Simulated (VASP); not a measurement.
# Tl (Fd-3m) in VASP: notebook

The runs below take Tl through single point, with PBE.

Program: VASP 6.6.1. These are calculated values, not measurements. Logs are shortened: lines on timing, memory, paths and dates and some standing lists are left out, and cuts for length are marked.

### 1 The cell of the first run

It takes space group Fd-3m (No. 227, cubic). Conventional cell: a = 7.000 Å, b = 7.000 Å, c = 7.000 Å, α = 90.00°, β = 90.00°, γ = 90.00°. Tl (site symmetry -43m) has 4 Tl at 3.03 Å within 4.0 Å.

This isn't the form of Tl at room conditions, which is hcp.

### 2 Single point, PBE (42.88 Å³/atom)

File INCAR:

```
PREC = Accurate
ENCUT = 520
EDIFF = 1E-7
ISMEAR = -1
SIGMA = 0.05
LREAL = False
LASPH = True
NELM = 60
ALGO = Normal
ISIF = 2
LWAVE = False
LCHARG = False
GGA = PE
NBANDS = 20
```

File KPOINTS:

```
Automatic mesh
0
Gamma
  9 9 9
```

File POSCAR:

```
Tl
1.0
    0.0000000000      3.5000641170      3.5000641170
    3.5000641170      0.0000000000      3.5000641170
    3.5000641170      3.5000641170      0.0000000000
Tl
2
Direct
    0.0000000000      0.0000000000      0.0000000000
    0.2500000000      0.2500000000      0.2500000000
```

Potentials or basis: VASP PAW PBE potentials, release 64 (Tl_d).

Started as:

```console
$ cat potpaw_PBE.64/Tl_d/POTCAR > POTCAR
$ mpirun -np 1 vasp_std > vasp.out
```

OUTCAR:

```text
PREC = Accurate
   ENCUT = 520
   EDIFF = 1E-7
   ISMEAR = -1
   LREAL = False
   LASPH = True
   NELM = 60
   ISIF = 2
   GGA = PE

 ion  position               nearest neighbor table
   1  0.000  0.000  0.000-   2 3.03   2 3.03   2 3.03   2 3.03
   2  0.250  0.250  0.250-   1 3.03   1 3.03   1 3.03   1 3.03

  LATTYP: Found a face centered cubic cell.
 ALAT       =     7.0001282340

  Lattice vectors:

 A1 = (   0.0000000000,   3.5000641170,   3.5000641170)
 A2 = (   3.5000641170,   0.0000000000,   3.5000641170)
 A3 = (   3.5000641170,   3.5000641170,   0.0000000000)

Analysis of symmetry for initial positions (statically):
=====================================================================
 Subroutine PRICEL returns:
 Original cell was already a primitive cell.

 Routine SETGRP: Setting up the symmetry group for a
 face centered cubic supercell.

 Subroutine GETGRP returns: Found 48 space group operations
 (whereof 24 operations were pure point group operations)
 out of a pool of 48 trial point group operations.

The static configuration has the point symmetry T_d .
 The point group associated with its full space group is O_h .

Analysis of symmetry for dynamics (positions and initial velocities):
=====================================================================
 Subroutine PRICEL returns:
 Original cell was already a primitive cell.

 Routine SETGRP: Setting up the symmetry group for a
 face centered cubic supercell.

 Subroutine GETGRP returns: Found 48 space group operations
 (whereof 24 operations were pure point group operations)
 out of a pool of 48 trial point group operations.

The dynamic configuration has the point symmetry T_d .
 The point group associated with its full space group is O_h .

 Subroutine INISYM returns: Found 48 space group operations
 (whereof 24 operations are pure point group operations),
 and found     1 'primitive' translations

----------------------------------------------------------------------------------------

                                     Primitive cell

  volume of cell :      85.7547

  direct lattice vectors                    reciprocal lattice vectors
     0.000000000  3.500064117  3.500064117    -0.142854526  0.142854526  0.142854526
[... 80 lines left out ...]
   ISPIN  =      1    spin polarized calculation?
   LNONCOLLINEAR =      F non collinear calculations
   LSORBIT =      F    spin-orbit coupling
   LASPH  =      T    aspherical Exc in radial PAW
   ENCUT  =  520.0 eV  38.22 Ry    6.18 a.u.   9.20  9.20  9.20*2*pi/ulx,y,z
   NELM   =     60;   NELMIN=  2; NELMDL= -5     # of ELM steps
   EDIFF  = 0.1E-06   stopping-criterion for ELM
   LREAL  =      F    real-space projection
   EDIFFG = 0.1E-05   stopping-criterion for IOM
   NSW    =      0    number of steps for IOM
   IBRION =     -1    ionic relax: 0-MD 1-quasi-New 2-CG
   NFREE  =      0    steps in history (QN), initial steepest desc. (CG)
   ISIF   =      2    stress and relaxation
   ISYM   =      2    0-nonsym 1-usesym 2-fastsym
   POTIM  = 0.5000    time-step for ionic-motion
   TEBEG  =    0.0;   TEEND  =   0.0 temperature during run
   PSTRESS=    0.0 pullay stress
   NELECT =      26.0000    total number of electrons
   NUPDOWN=      -1.0000    fix difference up-down
   EMIN   =  10.00;   EMAX   =-10.00  energy-range for DOS
   EFERMI =   0.00;   METHOD = LEGACY
   ISMEAR =    -1;   SIGMA  =   0.05  broadening in eV -4-tet -1-fermi 0-gaus
   EFERMI_NEDOS =   21; number of points for ismear=-14 and -15
   IALGO  =     38    algorithm
   IMIX   =      4    mixing-type and parameters
     AMIX     =   0.40;   BMIX     =  1.00
     AMIX_MAG =   1.60;   BMIX_MAG =  1.00
  volume/ion in A,a.u.               =      42.88       289.35
  Fermi-wavevector in a.u.,A,eV,Ry     =   1.099799  2.078319 16.457031  1.209558
  Thomas-Fermi vector in A             =   2.236199
   LORBIT       =      0    0 simple, 1 ext, 2 COOP (PROOUT), +10 PAW based schemes
   GGA     = PE    functional components
   LHFCALC =     F    Hartree Fock is set to
   AEXX    =    0.0000 exact exchange contribution
   IVDW    =     0    specifies the selected vdW correction
   LEPSILON=     F    determine dielectric tensor
   LRPA    =     F    only Hartree local field effects (RPA)
 non-spin polarized calculation
  energy-cutoff  :      520.00
  volume of cell :       85.75
 maximum number of plane-waves:      2331
 NGX is ok and might be reduce to    40
   NGX = 19   NGY = 19   NGZ = 19

 number of electron      25.9999998 magnetization

 Free energy of the ion-electron system (eV)
  ---------------------------------------------------
  ext. energy  EPLUGINS =         0.00000000
  ---------------------------------------------------
  free energy    TOTEN  =        -3.69670371 eV

  energy without entropy =       -3.67859734  energy(sigma->0) =       -3.68765053

 E-fermi :   3.0161     XC(G=0):  -8.0369

 val. band max:        3.0123872816   @ k =  -0.3333   0.3333   0.1111
 cond. band min:       3.0237097835   @ k =  -0.4444   0.3333   0.0000
 fundamental gap:      0.0113225019
 Fermi energy:         3.0161075814

 k-point     1 :       0.0000    0.0000    0.0000
  band No.  band energies     occupation
      1      -8.8458      2.00000
      2      -8.8458      2.00000
      3      -8.8458      2.00000
      4      -8.7685      2.00000
      5      -8.7685      2.00000
      6      -8.2122      2.00000
[... 541 lines left out ...]
     19      11.7928      0.00000
     20      13.1511      0.00000

 [... further k-points ...]

------------------------ aborting loop because EDIFF is reached ----------------------------------------

  FORCE on cell =-STRESS in cart. coord.  units (eV):
  Direction    XX          YY          ZZ          XY          YZ          ZX
  --------------------------------------------------------------------------------------
  -------------------------------------------------------------------------------------
  Total        0.4348493      0.4348493      0.4348493     -0.0000000      0.0000000     -0.0000000
  in kB        8.1244004      8.1244004      8.1244004     -0.0000000      0.0000000     -0.0000000
  external PRESSURE =       8.1244004 kB  Pullay stress =       0.0000000 kB

 VOLUME and BASIS-vectors are now :
 -----------------------------------------------------------------------------
  energy-cutoff  :      520.00
  volume of cell :       85.75
      direct lattice vectors                 reciprocal lattice vectors
     0.000000000  3.500064117  3.500064117    -0.142854526  0.142854526  0.142854526
     3.500064117  0.000000000  3.500064117     0.142854526 -0.142854526  0.142854526
     3.500064117  3.500064117  0.000000000     0.142854526  0.142854526 -0.142854526

 POSITION                                       TOTAL-FORCE (eV/Angst)
 -----------------------------------------------------------------------------------
      0.00000      0.00000      0.00000        -0.000000     -0.000000      0.000000
      1.75003      1.75003      1.75003         0.000000      0.000000     -0.000000
 -----------------------------------------------------------------------------------
    total drift:                               -0.000000     -0.000000      0.000000

  FREE ENERGIE OF THE ION-ELECTRON SYSTEM (eV)
  ---------------------------------------------------
  free  energy   TOTEN  =        -3.6967037131 eV

  energy  without entropy=       -3.6785973410  energy(sigma->0) =       -3.68765053
```

OSZICAR:

```text
N       E                     dE             d eps       ncg     rms          rms(c)
DAV:   1     0.125061897625E+03    0.12506E+03   -0.13212E+04  1416   0.113E+03
DAV:   2    -0.141851725313E+01   -0.12648E+03   -0.12437E+03  1516   0.257E+02
DAV:   3    -0.369802984268E+01   -0.22795E+01   -0.22665E+01  1616   0.314E+01
DAV:   4    -0.371989866555E+01   -0.21869E-01   -0.21866E-01  1492   0.317E+00
DAV:   5    -0.372046837884E+01   -0.56971E-03   -0.56971E-03  1616   0.478E-01    0.253E+00
DAV:   6    -0.369834727132E+01    0.22121E-01   -0.49051E-02  1460   0.167E+00    0.176E+00
DAV:   7    -0.369656055883E+01    0.17867E-02   -0.22116E-02  1508   0.115E+00    0.622E-01
DAV:   8    -0.369664984503E+01   -0.89286E-04   -0.22877E-03  1444   0.305E-01    0.451E-02
DAV:   9    -0.369668953047E+01   -0.39685E-04   -0.52655E-05  1540   0.515E-02    0.303E-02
DAV:  10    -0.369670261552E+01   -0.13085E-04   -0.21989E-05  1460   0.249E-02    0.261E-03
DAV:  11    -0.369670381539E+01   -0.11999E-05   -0.15727E-06  1516   0.568E-03    0.207E-03
DAV:  12    -0.369670369485E+01    0.12054E-06   -0.11996E-07  1248   0.235E-03    0.196E-04
DAV:  13    -0.369670371308E+01   -0.18238E-07   -0.41827E-09   780   0.463E-04
   1 F= -.36967037E+01 E0= -.36876505E+01  d E =-.181064E-01
```

stdout:

```text
POSCAR found type information on POSCAR Tl
 POSCAR found :  1 types and       2 ions
 scaLAPACK will be used
 LDA part: xc-table for (Slater+PW92), standard interpolation
 POSCAR, INCAR and KPOINTS ok, starting setup
 FFT: planning ... GRIDC
 FFT: planning ... GRID_SOFT
 FFT: planning ... GRID
 WAVECAR not read
 entering main loop
```

Wall time 75 s (1 thread of Intel Xeon 8259CL, shared host); peak memory 0.25 GiB.

What came out:

- Free energy: -3.6967 eV
- Pressure: 0.8 GPa
- Band gap on the k mesh: zero (bands 13 and 14 overlap by 2.86 eV)

Caveat: spin-orbit coupling is left out, which moves the levels of the heavy elements.

(Continued in part 2 of 2.)
